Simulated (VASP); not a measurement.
# B18N17 (a cell with a defect) in VASP: a series of runs

The runs below take B18N17 (a cell with a defect) through single point, with PBE.

Everything below comes from runs of VASP 6.6.1. Logs are shortened: lines on timing, memory, paths and dates and some standing lists are left out, and cuts for length are marked.

## 1. The cell of the first run

The cell holds a defect, 35 atoms: a = 7.465 Å, b = 7.465 Å, c = 6.495 Å, α = 90.00°, β = 90.00°, γ = 120.00°.

## 2. Single point, PBE, collinear spin

File INCAR:

```
  PREC = Accurate
  ENCUT = 520
  EDIFF = 1E-6
  ISMEAR = -1
  SIGMA = 0.01
  LREAL = Auto
  LASPH = T
  NELM = 200
  ALGO = Normal
  ISIF = 2
  LWAVE = F
  LCHARG = F
  ISPIN = 2
  MAGMOM = 0 0 0 0 0 0.01 0.05 0 0.05 0 0 0 0 0.01 0.07 0 0 0 0 0 0 0 0 0.02 0.01 0 0.01 0 0 0 0.02 0.01 0 0 0
  LORBIT = 11
  NUPDOWN = 1.0
  GGA = PE
  NBANDS = 96
  GGA_COMPAT = F
```

File KPOINTS:

```
regular mesh
0
Gamma
  1 1 1
```

File POSCAR:

```
B18N17
1.0
    7.4650312809      0.0000000000      0.0000000000
   -3.7325156404      6.4649067293      0.0000000000
    0.0000000000      0.0000000000      6.4954828800
B N
18 17
Direct
    0.1071079209      0.2202392797      0.2568949838
    0.2228128526      0.1113869654      0.7477456178
    0.1106890790      0.5553148212      0.2547893700
    0.2228025299      0.4447556606      0.7474618458
    0.1107677354      0.8889817314      0.2558450369
    0.2226692870      0.7780063766      0.7501588147
    0.4481390278      0.2379098515      0.2368873482
    0.5558974835      0.1113940849      0.7492296403
    0.4472987960      0.5436915887      0.2344675653
    0.5559710308      0.4446479994      0.7497129159
    0.4434782823      0.8885894830      0.2377974252
    0.5558993453      0.7778492240      0.7488554212
    0.7758238639      0.2215552628      0.2458923303
    0.8892931837      0.1113139510      0.7501331759
    0.7681064894      0.5503611215      0.2778070386
    0.8892800417      0.4447241238      0.7537219048
    0.7757167545      0.8873887857      0.2465015337
    0.8892824900      0.7778919440      0.7536019855
    0.1114943480      0.2224170424      0.7478915230
    0.2235007844      0.1156002204      0.2581230910
    0.1115865633      0.5558607029      0.7512438514
    0.2231255710      0.4412674713      0.2565936901
    0.1115907076      0.8890627547      0.7514635164
    0.2216541852      0.7776495221      0.2493682930
    0.4446604462      0.2220329008      0.7470309380
    0.5552346931      0.1173915834      0.2328522247
    0.4446590744      0.5559621093      0.7464410169
    0.4447818728      0.8890618702      0.7478274778
    0.5551159054      0.7712971450      0.2325641571
    0.7782474423      0.2224171619      0.7513661448
    0.8855657844      0.1093447441      0.2498793467
    0.7786224669      0.5559768840      0.7564331594
    0.8837400487      0.4424488577      0.2581232789
    0.7782446170      0.8891619769      0.7511129651
    0.8835583540      0.7743661772      0.2596282200
```

Potentials or basis: VASP PAW PBE potentials, release 64 (B, N).

Launch:

```bash
cat potpaw_PBE.64/B/POTCAR potpaw_PBE.64/N/POTCAR > POTCAR
mpirun -np 1 vasp_gam > vasp.out
```

OUTCAR:

```text
PREC = Accurate
   ENCUT = 520
   EDIFF = 1E-6
   ISMEAR = -1
   LREAL = Auto
   LASPH = T
   NELM = 200
   ISIF = 2
   ISPIN = 2
   LORBIT = 11
   NUPDOWN = 1.0
   GGA = PE

 ion  position               nearest neighbor table
   1  0.107  0.220  0.257-  22 1.43  20 1.43  31 1.43
   2  0.223  0.111  0.748-  25 1.43  19 1.44  23 1.44
   3  0.111  0.555  0.255-  24 1.44  22 1.46  33 1.47
   4  0.223  0.445  0.747-  27 1.43  19 1.44  21 1.44
   5  0.111  0.889  0.256-  24 1.44  20 1.47  35 1.47
   6  0.223  0.778  0.750-  28 1.44  23 1.44  21 1.44
   7  0.448  0.238  0.237-  20 1.46  26 1.47
   8  0.556  0.111  0.749-  25 1.43  28 1.44  30 1.44
   9  0.447  0.544  0.234-  22 1.46  29 1.47
  10  0.556  0.445  0.750-  25 1.44  27 1.44  32 1.44
  11  0.443  0.889  0.238-  24 1.44  26 1.48  29 1.48
  12  0.556  0.778  0.749-  27 1.43  28 1.44  34 1.44
  13  0.776  0.222  0.246-  26 1.43  33 1.43  31 1.44
  14  0.889  0.111  0.750-  30 1.44  34 1.44  19 1.44
  15  0.768  0.550  0.278-  33 1.45  35 1.45
  16  0.889  0.445  0.754-  32 1.43  30 1.44  21 1.44
  17  0.776  0.887  0.247-  29 1.43  35 1.43  31 1.44
  18  0.889  0.778  0.754-  32 1.43  23 1.44  34 1.44
  19  0.111  0.222  0.748-  14 1.44   4 1.44   2 1.44
  20  0.224  0.116  0.258-   1 1.43   7 1.46   5 1.47
  21  0.112  0.556  0.751-   6 1.44  16 1.44   4 1.44
[... 12 lines left out ...]
  34  0.778  0.889  0.751-  14 1.44  18 1.44  12 1.44
  35  0.884  0.774  0.260-  17 1.43  15 1.45   5 1.47

  LATTYP: Found a hexagonal cell.
 ALAT       =     7.4650312809
 C/A-ratio  =     0.8701213211

  Lattice vectors:

 A1 = (   7.4650312809,   0.0000000000,   0.0000000000)
 A2 = (  -3.7325156404,   6.4649067293,   0.0000000000)
 A3 = (   0.0000000000,   0.0000000000,   6.4954828800)

Analysis of symmetry for initial positions (statically):
=====================================================================
 Subroutine PRICEL returns:
 Original cell was already a primitive cell.

 Routine SETGRP: Setting up the symmetry group for a
 hexagonal supercell.

 Subroutine GETGRP returns: Found  1 space group operations
 (whereof  1 operations were pure point group operations)
 out of a pool of 24 trial point group operations.

The static configuration has the point symmetry C_1 .

Analysis of symmetry for dynamics (positions and initial velocities):
=====================================================================
 Subroutine PRICEL returns:
 Original cell was already a primitive cell.

 Routine SETGRP: Setting up the symmetry group for a
 hexagonal supercell.

 Subroutine GETGRP returns: Found  1 space group operations
 (whereof  1 operations were pure point group operations)
 out of a pool of 24 trial point group operations.

The dynamic configuration has the point symmetry C_1 .

Analysis of structural, dynamic, and magnetic symmetry:
=====================================================================
 Subroutine PRICEL returns:
 Original cell was already a primitive cell.

 Routine SETGRP: Setting up the symmetry group for a
 hexagonal supercell.

 Subroutine GETGRP returns: Found  1 space group operations
 (whereof  1 operations were pure point group operations)
 out of a pool of 24 trial point group operations.

The overall configuration has the point symmetry C_1 .

 Subroutine INISYM returns: Found  1 space group operations
 (whereof  1 operations are pure point group operations),
 and found     1 'primitive' translations

----------------------------------------------------------------------------------------

                                     Primitive cell

  volume of cell :     313.4768

  direct lattice vectors                    reciprocal lattice vectors
     7.465031281  0.000000000  0.000000000     0.133957912  0.077340636  0.000000000
    -3.732515640  6.464906729  0.000000000     0.000000000  0.154681273  0.000000000
     0.000000000  0.000000000  6.495482880     0.000000000  0.000000000  0.153953142

  length of vectors
     7.465031281  7.465031281  6.495482880     0.154681273  0.154681273  0.153953142

  position of ions in fractional coordinates (direct lattice)
     0.107107921  0.220239280  0.256894984
     0.222812853  0.111386965  0.747745618
     0.110689079  0.555314821  0.254789370
     0.222802530  0.444755661  0.747461846
     0.110767735  0.888981731  0.255845037
     0.222669287  0.778006377  0.750158815
[... 27 lines left out ...]
     0.778244617  0.889161977  0.751112965
     0.883558354  0.774366177  0.259628220

  ion indices of the primitive-cell ions
   primitive index   ion index
                 1           1
                 2           2
                 3           3
                 4           4
                 5           5
                 6           6
[... 27 lines left out ...]
                34          34
                35          35

----------------------------------------------------------------------------------------

 KPOINTS: regular mesh

[... 62 lines left out ...]
     AMIX     =   0.40;   BMIX     =  1.00
     AMIX_MAG =   1.60;   BMIX_MAG =  1.00
  volume/ion in A,a.u.               =       8.96        60.44
  Fermi-wavevector in a.u.,A,eV,Ry     =   1.248374  2.359084 21.203825  1.558437
  Thomas-Fermi vector in A             =   2.382463
   LORBIT       =     11    0 simple, 1 ext, 2 COOP (PROOUT), +10 PAW based schemes
   GGA     = PE    functional components
   LHFCALC =     F    Hartree Fock is set to
   AEXX    =    0.0000 exact exchange contribution
   IVDW    =     0    specifies the selected vdW correction
   LEPSILON=     F    determine dielectric tensor
   LRPA    =     F    only Hartree local field effects (RPA)
 spin polarized calculation
  energy-cutoff  :      520.00
  volume of cell :      313.48
 maximum number of plane-waves:      4207
 NGX is ok and might be reduce to    54

 number of electron     139.0000005 magnetization       1.0000200

 Free energy of the ion-electron system (eV)
  ---------------------------------------------------
  ext. energy  EPLUGINS =         0.00000000
  ---------------------------------------------------
  free energy    TOTEN  =      -298.40737954 eV

  energy without entropy =     -298.40737954  energy(sigma->0) =     -298.40737954

 E-fermi :   2.7352     XC(G=0): -10.1597

 val. band max:        5.3035146901   @ k =   0.0000   0.0000   0.0000
 cond. band min:       6.0401505342   @ k =   0.0000   0.0000   0.0000
 fundamental gap:      0.7366358440
 Fermi energy:         5.6347508808

 spin component 1

 k-point     1 :       0.0000    0.0000    0.0000
  band No.  band energies     occupation
      1     -15.4311      1.00000
      2     -15.0849      1.00000
      3     -13.6471      1.00000
      4     -13.5630      1.00000
      5     -13.5315      1.00000
      6     -13.4727      1.00000
[... 73 lines left out ...]
     80       9.2641      0.00000
     81       9.2888      0.00000
 Fermi energy:         2.7352034629

 spin component 2

 k-point     1 :       0.0000    0.0000    0.0000
  band No.  band energies     occupation
      1     -15.4125      1.00000
      2     -15.0707      1.00000
      3     -13.6191      1.00000
      4     -13.5429      1.00000
      5     -13.5191      1.00000
      6     -13.4532      1.00000
[... 73 lines left out ...]
     80       9.3767      0.00000
     81       9.5086      0.00000
 [bands above 81 left out]

------------------------ aborting loop because EDIFF is reached ----------------------------------------

  FORCE on cell =-STRESS in cart. coord.  units (eV):
  Direction    XX          YY          ZZ          XY          YZ          ZX
  --------------------------------------------------------------------------------------
  -------------------------------------------------------------------------------------
  Total        7.0555256      4.7768056     11.7041944      1.5658303      0.0784800      0.1405606
  in kB       36.0607384     24.4142178     59.8200498      8.0029470      0.4011109      0.7184044
  external PRESSURE =      40.0983353 kB  Pullay stress =       0.0000000 kB

 VOLUME and BASIS-vectors are now :
 -----------------------------------------------------------------------------
  energy-cutoff  :      520.00
  volume of cell :      313.48
      direct lattice vectors                 reciprocal lattice vectors
     7.465031281  0.000000000  0.000000000     0.133957912  0.077340636  0.000000000
    -3.732515640  6.464906729  0.000000000     0.000000000  0.154681273  0.000000000
     0.000000000  0.000000000  6.495482880     0.000000000  0.000000000  0.153953142

 POSITION                                       TOTAL-FORCE (eV/Angst)
 -----------------------------------------------------------------------------------
     -0.02248      1.42383      1.66866         0.007022     -0.004752      0.002006
      1.24755      0.72011      4.85697        -0.007667     -0.002236     -0.001858
     -1.24642      3.59006      1.65498        -0.000869      0.003515     -0.000752
      0.00317      2.87530      4.85513        -0.004558     -0.004048     -0.002016
     -2.49125      5.74718      1.66184        -0.013222     -0.005159     -0.000769
     -1.24169      5.02974      4.87264        -0.003399     -0.002859     -0.002184
[... 27 lines left out ...]
      2.49081      5.74835      4.87884        -0.005532     -0.003347     -0.002194
      3.70546      5.00621      1.68641        -0.000652      0.004257     -0.003248
 -----------------------------------------------------------------------------------
    total drift:                               -0.003395     -0.002723      0.005933

  FREE ENERGIE OF THE ION-ELECTRON SYSTEM (eV)
  ---------------------------------------------------
  free  energy   TOTEN  =      -298.4073795447 eV

  energy  without entropy=     -298.4073795447  energy(sigma->0) =     -298.40737954

 total charge

# of ion       s       p       d       tot
------------------------------------------
    1        0.749   1.479   0.000   2.228
    2        0.741   1.465   0.000   2.206
    3        0.731   1.395   0.000   2.126
    4        0.741   1.465   0.000   2.206
    5        0.730   1.394   0.000   2.124
    6        0.741   1.471   0.000   2.212
[... 27 lines left out ...]
   34        1.220   2.833   0.000   4.053
   35        1.221   2.787   0.000   4.008
--------------------------------------------------
tot         33.908  73.155   0.000 107.063

 magnetization (x)

# of ion       s       p       d       tot
------------------------------------------
    1       -0.000   0.000   0.000  -0.000
    2        0.000   0.004   0.000   0.004
    3        0.000   0.009   0.000   0.009
    4        0.000   0.004   0.000   0.004
    5        0.000   0.009   0.000   0.009
    6        0.002   0.020   0.000   0.021
[... 27 lines left out ...]
   34       -0.000  -0.002   0.000  -0.002
   35        0.000   0.002   0.000   0.002
--------------------------------------------------
tot          0.056   0.431   0.000   0.486
```

Run time: 2.8 min. Hardware: 1 thread of Intel Xeon 8481C, shared host; peak memory 0.47 GiB.

Results:

```
Free energy                                           : -298.4074 eV
Pressure                                              : 4.0 GPa
Largest force                                         : 0.045 eV/Å
Net moment                                            : 1.00 μB per cell
Site moments                                          : B -0.00, +0.00, +0.01, +0.02, +0.09, +0.14 (each value once); N -0.00, +0.00, +0.02, +0.01 (each value once) μB
Valence electrons inside the program's atomic spheres : B 2.23, 2.21, 2.13, 2.12, 1.86, 2.19, 2.10, 2.22, 1.89 (each value once); N 4.05, 4.01, 3.99 (each value once)
```

Forces in eV/Å, atoms in the order of the input:
```
B    0.007 -0.005  0.002
B   -0.008 -0.002 -0.002
B   -0.001  0.004 -0.001
B   -0.005 -0.004 -0.002
B   -0.013 -0.005 -0.001
B   -0.003 -0.003 -0.002
B   -0.014  0.027 -0.004
B    0.005  0.002  0.000
B    0.028 -0.007 -0.008
B    0.006  0.003  0.002
B    0.004 -0.008 -0.003
B    0.004  0.001  0.000
B    0.016  0.000  0.001
B    0.002  0.001 -0.001
B   -0.040  0.004  0.019
B   -0.003  0.002  0.003
B    0.006 -0.003  0.000
B    0.000 -0.003  0.003
N   -0.002 -0.002 -0.003
N   -0.006  0.005  0.004
N    0.001  0.000  0.000
N   -0.006  0.006  0.004
N    0.000  0.003 -0.002
N    0.016 -0.009  0.008
N    0.007  0.003 -0.003
N    0.007 -0.002 -0.003
N    0.005  0.006 -0.003
N    0.000  0.001 -0.004
N   -0.004 -0.003  0.007
N   -0.008 -0.002 -0.003
N   -0.007  0.001 -0.001
N   -0.005 -0.002  0.001
N    0.016 -0.008 -0.002
N   -0.006 -0.003 -0.002
N   -0.001  0.004 -0.003
```

Stress tensor (GPa, compression positive):
```
3.61 0.80 0.07
0.80 2.44 0.04
0.07 0.04 5.98
```

Caveat: the k points lie up to 0.97 Å⁻¹ apart, too coarse for converged energies, forces and pressures; the total moment is fixed, so each spin has its own Fermi level and the state may be an excited one.

## 3. Single point, PBE, collinear spin

File INCAR:

```
PREC = Accurate
ENCUT = 520
EDIFF = 1E-6
ISMEAR = -1
SIGMA = 0.01
LREAL = Auto
LASPH = T
NELM = 200
ALGO = Normal
ISIF = 2
LWAVE = F
LCHARG = F
ISPIN = 2
MAGMOM = 0 0.07 0.01 0 0 0 0 0.05 0 0.05 0 0 0 0 0 0 0.01 0 0 0.01 0.02 0 0 0 0.01 0.01 0 0 0 0 0 0 0 0.02 0
LORBIT = 11
NUPDOWN = 1.0
GGA = PE
NBANDS = 96
GGA_COMPAT = F
```

KPOINTS is that of step 2.

File POSCAR:

```
B18N17
1.0
    7.4650312800      0.0000000000      0.0000000000
   -3.7325156400      6.4649067300      0.0000000000
    0.0000000000      0.0000000000      6.4954828800
B N
18 17
Direct
    0.1102840273      0.2216903903      0.2536535530
    0.2311857743      0.1153025750      0.7783405230
    0.1102753152      0.5551078759      0.2500797155
    0.2232960561      0.4444858939      0.7468498246
    0.1102816057      0.8885452787      0.2536623574
    0.2231393413      0.7784984913      0.7460954200
    0.4435682024      0.2217710613      0.2499693247
    0.5508897391      0.1225726020      0.7374569087
    0.4436541974      0.5550410951      0.2485500062
    0.5517354762      0.4293165728      0.7342430579
    0.4436538408      0.8885733786      0.2490197256
    0.5555390113      0.7779129844      0.7380879526
    0.7767523825      0.2216824377      0.2477245284
    0.8883676669      0.1110784732      0.7563356259
    0.7767581393      0.5550445583      0.2473392839
    0.8918743488      0.4459486546      0.7570903543
    0.7768991044      0.8884314451      0.2496767876
    0.8884158059      0.7775512111      0.7550452284
    0.1155763660      0.2236663015      0.7600508670
    0.2209293446      0.1104424505      0.2568185383
    0.1134238017      0.5565737389      0.7499093032
    0.2213331749      0.4440052977      0.2509717681
    0.1153680681      0.8916282703      0.7584747003
    0.2213243030      0.7772712715      0.2510897874
    0.5548739213      0.4443899382      0.2464048019
    0.5548720196      0.1104526349      0.2472081060
    0.4439202521      0.5490233037      0.7329782101
    0.4437559772      0.8949144808      0.7328508909
    0.5547784125      0.7773682025      0.2471853626
    0.7755284432      0.2249550453      0.7587517300
    0.8879628460      0.1105625276      0.2511968483
    0.7759034671      0.5510141118      0.7565912931
    0.8880764121      0.4440241631      0.2480186612
    0.7773795088      0.8888166312      0.7498651089
    0.8879711749      0.7773692162      0.2508961077
```

Potentials or basis: VASP PAW PBE potentials, release 64 (B, N).

Launch:

```bash
cat potpaw_PBE.64/B/POTCAR potpaw_PBE.64/N/POTCAR > POTCAR
mpirun -np 1 vasp_gam > vasp.out
```

Wall time 2.6 min (1 thread of Intel Xeon 8481C, shared host); peak memory 0.48 GiB.

The run converged. Its results:

- Free energy: -298.4073 eV
- Pressure: 4.0 GPa
- Largest force: 0.029 eV/Å
- Net moment: 1.00 μB per cell
- Site moments: B +0.00, +0.14, +0.01, +0.09, +0.02 (each value once); N +0.00, +0.01, +0.02, -0.00 (each value once) μB
- Valence electrons inside the program's atomic spheres: B 2.21, 1.89, 2.22, 2.19, 1.86, 2.10, 2.12, 2.23, 2.13 (each value once); N 4.01, 4.05, 3.99 (each value once)

Forces in eV/Å, atoms in the order of the input:
```
B   -0.002  0.000  0.002
B    0.027 -0.007  0.006
B   -0.002  0.000 -0.008
B    0.003  0.005 -0.008
B    0.001 -0.001  0.004
B   -0.004  0.005 -0.009
B   -0.001 -0.004  0.002
B   -0.020  0.016 -0.006
B   -0.002  0.000 -0.001
B    0.012 -0.023  0.008
B   -0.002  0.000 -0.002
B    0.008  0.001  0.000
B    0.001  0.000  0.000
B   -0.004 -0.001  0.002
B    0.002  0.000  0.001
B    0.000  0.004  0.004
B   -0.001  0.000  0.003
B    0.003 -0.006  0.002
N   -0.014  0.006  0.003
N    0.002  0.002 -0.005
N    0.000  0.001  0.007
N   -0.002  0.001  0.002
N   -0.001 -0.013 -0.004
N    0.000 -0.001  0.004
N    0.001 -0.001 -0.002
N   -0.001  0.001 -0.004
N   -0.007  0.004 -0.007
N    0.000  0.007  0.010
N   -0.002  0.000  0.003
N    0.006 -0.009 -0.004
N    0.000  0.003  0.002
N    0.003  0.013  0.000
N    0.000 -0.001 -0.005
N   -0.004  0.000 -0.001
N    0.001 -0.002  0.001
```

Stress tensor (GPa, compression positive):
```
 3.40  0.90 -0.07
 0.90  2.62 -0.05
-0.07 -0.05  5.98
```

Caveat: the k points lie up to 0.97 Å⁻¹ apart, too coarse for converged energies, forces and pressures; the total moment is fixed, so each spin has its own Fermi level and the state may be an excited one.
